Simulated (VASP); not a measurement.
# WSe2 (l.a) in VASP: single point with LDA

Aim: the single point of WSe2 (l.a) with LDA.

Everything below comes from runs of VASP 6.6.1. Logs are shortened: lines on timing, memory, paths and dates and some standing lists are left out, and cuts for length are marked.

### 1 The cell of the first run

The cell holds a slab with vacuum, 3 atoms: a = 3.260 Å, b = 3.260 Å, c = 24.480 Å, α = 90.00°, β = 90.00°, γ = 120.00°.

### 2 Single point, LDA

File INCAR:

```
SYSTEM = WSe2
PREC = Accurate
ENCUT = 400
EDIFF = 1E-6
ISMEAR = 0
SIGMA = 0.04
LREAL = .FALSE.
LASPH = .TRUE.
NELM = 120
ALGO = Normal
ISIF = 2
LWAVE = .FALSE.
LCHARG = .FALSE.
LDIPOL = .TRUE.
IDIPOL = 3
DIPOL = 0.5 0.5 0.376
GGA = CA
NBANDS = 20
GGA_COMPAT = .FALSE.
NELMDL = -8
```

File KPOINTS:

```
Automatic mesh
0
G
  12 12 1
  0 0 0
```

File POSCAR:

```
WSe2
1.0
    3.2604540181      0.0000000000      0.0000000000
   -1.6302270090      2.8236360075      0.0000000000
    0.0000000000      0.0000000000     24.4800000000
Se W
2 1
Direct
    0.6666666667      0.3333333333      0.3085903930
    0.6666666667      0.3333333333      0.4444345891
    0.3333333333      0.6666666667      0.3764273814
```

Potentials or basis: VASP PAW LDA potentials, release 64 (Se, W_sv).

Started as:

```
$ cat potpaw_LDA.64/Se/POTCAR potpaw_LDA.64/W_sv/POTCAR > POTCAR
$ mpirun -np 1 vasp_std > vasp.out
```

OUTCAR:

```text
SYSTEM = WSe2
   PREC = Accurate
   ENCUT = 400
   EDIFF = 1E-6
   ISMEAR = 0
   LREAL = .FALSE.
   LASPH = .TRUE.
   NELM = 120
   ISIF = 2
   GGA = CA
   NELMDL = -8

 ion  position               nearest neighbor table
   1  0.667  0.333  0.309-   3 2.51   3 2.51   3 2.51
   2  0.667  0.333  0.444-   3 2.51   3 2.51   3 2.51
   3  0.333  0.667  0.376-   1 2.51   1 2.51   1 2.51   2 2.51   2 2.51   2 2.51

  LATTYP: Found a hexagonal cell.
 ALAT       =     3.2604540181
 C/A-ratio  =     7.5081567978

  Lattice vectors:

 A1 = (   3.2604540181,   0.0000000000,   0.0000000000)
 A2 = (  -1.6302270090,   2.8236360075,   0.0000000000)
 A3 = (   0.0000000000,   0.0000000000,  24.4800000000)

Analysis of symmetry for initial positions (statically):
=====================================================================
 Subroutine PRICEL returns:
 Original cell was already a primitive cell.

 Routine SETGRP: Setting up the symmetry group for a
 hexagonal supercell.

 Subroutine GETGRP returns: Found  6 space group operations
 (whereof  6 operations were pure point group operations)
 out of a pool of 24 trial point group operations.

The static configuration has the point symmetry C_3v.

Analysis of symmetry for dynamics (positions and initial velocities):
=====================================================================
 Subroutine PRICEL returns:
 Original cell was already a primitive cell.

 Routine SETGRP: Setting up the symmetry group for a
 hexagonal supercell.

 Subroutine GETGRP returns: Found  6 space group operations
 (whereof  6 operations were pure point group operations)
 out of a pool of 24 trial point group operations.

The dynamic configuration has the point symmetry C_3v.

 Subroutine INISYM returns: Found  6 space group operations
 (whereof  6 operations are pure point group operations),
 and found     1 'primitive' translations

----------------------------------------------------------------------------------------

                                     Primitive cell

  volume of cell :     225.3711

  direct lattice vectors                    reciprocal lattice vectors
     3.260454018  0.000000000  0.000000000     0.306705752  0.177076648  0.000000000
    -1.630227009  2.823636008  0.000000000     0.000000000  0.354153296  0.000000000
     0.000000000  0.000000000 24.480000000     0.000000000  0.000000000  0.040849673

  length of vectors
     3.260454018  3.260454018 24.480000000     0.354153296  0.354153296  0.040849673

  position of ions in fractional coordinates (direct lattice)
     0.666666667  0.333333333  0.308590393
     0.666666667  0.333333333  0.444434589
     0.333333333  0.666666667  0.376427381

  ion indices of the primitive-cell ions
   primitive index   ion index
                 1           1
                 2           2
                 3           3

----------------------------------------------------------------------------------------

 KPOINTS: Automatic mesh

Automatic generation of k-mesh.
 Grid dimensions read from file:
 generate k-points for:   12   12    1

 Generating k-lattice:

  Cartesian coordinates                     Fractional coordinates (reciprocal lattice)
     0.025558813  0.014756387  0.000000000     0.083333333  0.000000000  0.000000000
     0.000000000  0.029512775  0.000000000     0.000000000  0.083333333  0.000000000
     0.000000000  0.000000000  0.040849673     0.000000000  0.000000000  1.000000000

  Length of vectors
     0.029512775  0.029512775  0.040849673

  Shift w.r.t. Gamma in fractional coordinates (k-lattice)
     0.000000000  0.000000000  0.000000000

 Subroutine IBZKPT returns following result:
 ===========================================

 Found     19 irreducible k-points:

 Following reciprocal coordinates:
            Coordinates               Weight
  0.000000  0.000000  0.000000      1.000000
  0.083333  0.000000  0.000000      6.000000
  0.166667  0.000000  0.000000      6.000000
  0.250000  0.000000  0.000000      6.000000
  0.333333  0.000000  0.000000      6.000000
  0.416667  0.000000  0.000000      6.000000
[... 11 lines left out ...]
  0.333333  0.250000  0.000000     12.000000
  0.333333  0.333333  0.000000      2.000000
   k-points           NKPTS =     19   k-points in BZ     NKDIM =     19   number of bands    NBANDS=     20
   number of dos      NEDOS =    301   number of ions     NIONS =      3
   total plane-waves  NPLWV =  92160
   dimension x,y,z NGX =    24 NGY =   24 NGZ =  160
   dimension x,y,z NGXF=    48 NGYF=   48 NGZF=  320
   ions per type =               2   1
   NGX,Y,Z   is equivalent  to a cutoff of  12.24, 12.24, 10.87 a.u.
   NGXF,Y,Z  is equivalent  to a cutoff of  24.47, 24.47, 21.73 a.u.
 SYSTEM =  WSe2
   PREC   = accura    normal or accurate (medium, high low for compatibility)
   ISTART =      0    job   : 0-new  1-cont  2-samecut
   ICHARG =      2    charge: 1-file 2-atom 10-const
   ISPIN  =      1    spin polarized calculation?
   LNONCOLLINEAR =      F non collinear calculations
   LSORBIT =      F    spin-orbit coupling
   LASPH  =      T    aspherical Exc in radial PAW
   ENCUT  =  400.0 eV  29.40 Ry    5.42 a.u.   5.32  5.32 39.92*2*pi/ulx,y,z
   NELM   =    120;   NELMIN=  2; NELMDL= -8     # of ELM steps
   EDIFF  = 0.1E-05   stopping-criterion for ELM
   LREAL  =      F    real-space projection
   EDIFFG = 0.1E-04   stopping-criterion for IOM
   NSW    =      0    number of steps for IOM
   IBRION =     -1    ionic relax: 0-MD 1-quasi-New 2-CG
   NFREE  =      0    steps in history (QN), initial steepest desc. (CG)
   ISIF   =      2    stress and relaxation
   ISYM   =      2    0-nonsym 1-usesym 2-fastsym
   POTIM  = 0.5000    time-step for ionic-motion
   TEBEG  =    0.0;   TEEND  =   0.0 temperature during run
   PSTRESS=    0.0 pullay stress
   NELECT =      26.0000    total number of electrons
   NUPDOWN=      -1.0000    fix difference up-down
   EMIN   =  10.00;   EMAX   =-10.00  energy-range for DOS
   EFERMI =   0.00;   METHOD = LEGACY
   ISMEAR =     0;   SIGMA  =   0.04  broadening in eV -4-tet -1-fermi 0-gaus
   EFERMI_NEDOS =   21; number of points for ismear=-14 and -15
   IALGO  =     38    algorithm
   IMIX   =      4    mixing-type and parameters
     AMIX     =   0.40;   BMIX     =  1.00
     AMIX_MAG =   1.60;   BMIX_MAG =  1.00
  volume/ion in A,a.u.               =      75.12       506.96
  Fermi-wavevector in a.u.,A,eV,Ry     =   0.796954  1.506025  8.641544  0.635136
  Thomas-Fermi vector in A             =   1.903577
   LORBIT       =      0    0 simple, 1 ext, 2 COOP (PROOUT), +10 PAW based schemes
   GGA     = CA    functional components
   LHFCALC =     F    Hartree Fock is set to
   AEXX    =    0.0000 exact exchange contribution
   IVDW    =     0    specifies the selected vdW correction
   LEPSILON=     F    determine dielectric tensor
   LRPA    =     F    only Hartree local field effects (RPA)
 non-spin polarized calculation
 Gauss-broadening in eV      SIGMA  =   0.04
  energy-cutoff  :      400.00
  volume of cell :      225.37
 maximum number of plane-waves:      4117
 NGX is ok and might be reduce to    24
   NGX = 11   NGY = 11   NGZ = 79

 dipolmoment           0.000000      0.000000      0.000036 electrons x Angstroem

 number of electron      25.9999995 magnetization

 dipolmoment           0.000000      0.000000     -0.000207 electrons x Angstroem

 Free energy of the ion-electron system (eV)
  ---------------------------------------------------
  ext. energy  EPLUGINS =         0.00000000
  ---------------------------------------------------
  free energy    TOTEN  =       -24.12357349 eV

  energy without entropy =      -24.12357349  energy(sigma->0) =      -24.12357349

 E-fermi :  -2.1280     XC(G=0):  -3.3770

 val. band max:       -2.3404697386   @ k =   0.3333   0.3333   0.0000
 cond. band min:      -0.6417732948   @ k =   0.3333   0.3333   0.0000
 fundamental gap:      1.6986964438
 Fermi energy:        -2.1279689544

 k-point     1 :       0.0000    0.0000    0.0000
  band No.  band energies     occupation
      1     -75.8354      2.00000
      2     -40.3745      2.00000
      3     -40.2096      2.00000
      4     -40.2096      2.00000
      5     -17.2658      2.00000
      6     -15.9347      2.00000
[... 12 lines left out ...]
     19       2.6574      0.00000
     20       3.0589      0.00000

 k-point     2 :       0.0833    0.0000    0.0000
  band No.  band energies     occupation
      1     -75.8345      2.00000
      2     -40.3711      2.00000
      3     -40.2277      2.00000
      4     -40.2138      2.00000
      5     -17.1562      2.00000
      6     -15.8813      2.00000
[... 12 lines left out ...]
     19       2.7995      0.00000
     20       3.2743      0.00000

 k-point     3 :       0.1667    0.0000    0.0000
  band No.  band energies     occupation
      1     -75.8323      2.00000
      2     -40.3615      2.00000
      3     -40.2767      2.00000
      4     -40.2253      2.00000
      5     -16.8418      2.00000
      6     -15.7283      2.00000
[... 12 lines left out ...]
     19       3.1967      0.00000
     20       3.7133      0.00000

 k-point     4 :       0.2500    0.0000    0.0000
  band No.  band energies     occupation
      1     -75.8292      2.00000
      2     -40.3485      2.00000
      3     -40.3430      2.00000
      4     -40.2409      2.00000
      5     -16.3682      2.00000
      6     -15.5003      2.00000
[... 12 lines left out ...]
     19       3.8006      0.00000
     20       4.3284      0.00000

 k-point     5 :       0.3333    0.0000    0.0000
  band No.  band energies     occupation
      1     -75.8261      2.00000
      2     -40.4085      2.00000
      3     -40.3353      2.00000
      4     -40.2564      2.00000
      5     -15.8218      2.00000
      6     -15.2443      2.00000
[... 12 lines left out ...]
     19       4.4429      0.00000
     20       4.4443      0.00000

 k-point     6 :       0.4167    0.0000    0.0000
  band No.  band energies     occupation
      1     -75.8238      2.00000
      2     -40.4560      2.00000
      3     -40.3257      2.00000
      4     -40.2678      2.00000
      5     -15.3506      2.00000
      6     -15.0336      2.00000
[... 12 lines left out ...]
     19       4.6379      0.00000
     20       4.7036      0.00000

 k-point     7 :       0.5000    0.0000    0.0000
  band No.  band energies     occupation
      1     -75.8230      2.00000
      2     -40.4733      2.00000
      3     -40.3222      2.00000
      4     -40.2720      2.00000
      5     -15.1557      2.00000
      6     -14.9503      2.00000
[... 12 lines left out ...]
     19       4.7951      0.00000
     20       4.8898      0.00000
[... 162 lines left out ...]
 k-point    15 :       0.3333    0.1667    0.0000
  band No.  band energies     occupation
      1     -75.8230      2.00000
      2     -40.4404      2.00000
      3     -40.3222      2.00000
      4     -40.3059      2.00000
      5     -15.1875      2.00000
      6     -14.9434      2.00000
[... 12 lines left out ...]
     19       5.3550      0.00000
     20       5.5590      0.00000

 k-point    16 :       0.4167    0.1667    0.0000
  band No.  band energies     occupation
      1     -75.8223      2.00000
      2     -40.4518      2.00000
      3     -40.3192      2.00000
      4     -40.3131      2.00000
      5     -15.0162      2.00000
      6     -14.8664      2.00000
[... 12 lines left out ...]
     19       5.8345      0.00000
     20       6.0144      0.00000

 k-point    17 :       0.2500    0.2500    0.0000
  band No.  band energies     occupation
      1     -75.8230      2.00000
      2     -40.4248      2.00000
      3     -40.3223      2.00000
      4     -40.3218      2.00000
      5     -15.1979      2.00000
      6     -14.9410      2.00000
[... 12 lines left out ...]
     19       5.2246      0.00000
     20       5.5781      0.00000

 k-point    18 :       0.3333    0.2500    0.0000
  band No.  band energies     occupation
      1     -75.8219      2.00000
      2     -40.4280      2.00000
      3     -40.3482      2.00000
      4     -40.3174      2.00000
      5     -14.9353      2.00000
      6     -14.8158      2.00000
[... 12 lines left out ...]
     19       4.9116      0.00000
     20       6.1202      0.00000

 k-point    19 :       0.3333    0.3333    0.0000
  band No.  band energies     occupation
      1     -75.8215      2.00000
      2     -40.4077      2.00000
      3     -40.3796      2.00000
      4     -40.3157      2.00000
      5     -14.8405      2.00000
      6     -14.7661      2.00000
[... 12 lines left out ...]
     19       4.2591      0.00000
     20       6.3433      0.00000

------------------------ aborting loop because EDIFF is reached ----------------------------------------

 vacuum level on the upper side and lower side of the slab       (xc-potential included)        -0.010        -0.006

  FORCE on cell =-STRESS in cart. coord.  units (eV):
  Direction    XX          YY          ZZ          XY          YZ          ZX
  --------------------------------------------------------------------------------------
  -------------------------------------------------------------------------------------
  Total       -0.1872796     -0.1872796      0.1375936     -0.0000000      0.0000000      0.0000000
  in kB       -1.3313824     -1.3313824      0.9781619     -0.0000000      0.0000000      0.0000000
  external PRESSURE =      -0.5615343 kB  Pullay stress =       0.0000000 kB

 VOLUME and BASIS-vectors are now :
 -----------------------------------------------------------------------------
  energy-cutoff  :      400.00
  volume of cell :      225.37
      direct lattice vectors                 reciprocal lattice vectors
     3.260454018  0.000000000  0.000000000     0.306705752  0.177076648  0.000000000
    -1.630227009  2.823636008  0.000000000     0.000000000  0.354153296  0.000000000
     0.000000000  0.000000000 24.480000000     0.000000000  0.000000000  0.040849673

 POSITION                                       TOTAL-FORCE (eV/Angst)
 -----------------------------------------------------------------------------------
      1.63023      0.94121      7.55429         0.000000     -0.000000     -0.081397
      1.63023      0.94121     10.87976        -0.000000     -0.000000      0.018068
     -0.00000      1.88242      9.21494        -0.000000      0.000000      0.063329
 -----------------------------------------------------------------------------------
    total drift:                               -0.000000      0.000000     -0.000206

  FREE ENERGIE OF THE ION-ELECTRON SYSTEM (eV)
  ---------------------------------------------------
  free  energy   TOTEN  =       -24.1235734890 eV

  energy  without entropy=      -24.1235734890  energy(sigma->0) =      -24.12357349

 vacuum level on the upper side and lower side of the slab         3.035         3.043
```

Run time: 1.7 min. Hardware: 1 thread of Intel Xeon 6975P-C, shared host; peak memory 0.25 GiB.

What came out:

```
Free energy            : -24.1236 eV
Largest force          : 0.081 eV/Å
Band gap on the k mesh : 1.70 eV, direct
```

Forces on the atoms (eV/Å):
```
Se   0.000  0.000 -0.081
Se   0.000  0.000  0.018
W    0.000  0.000  0.063
```

Caveat: spin-orbit coupling is left out, which moves the levels of the heavy elements.
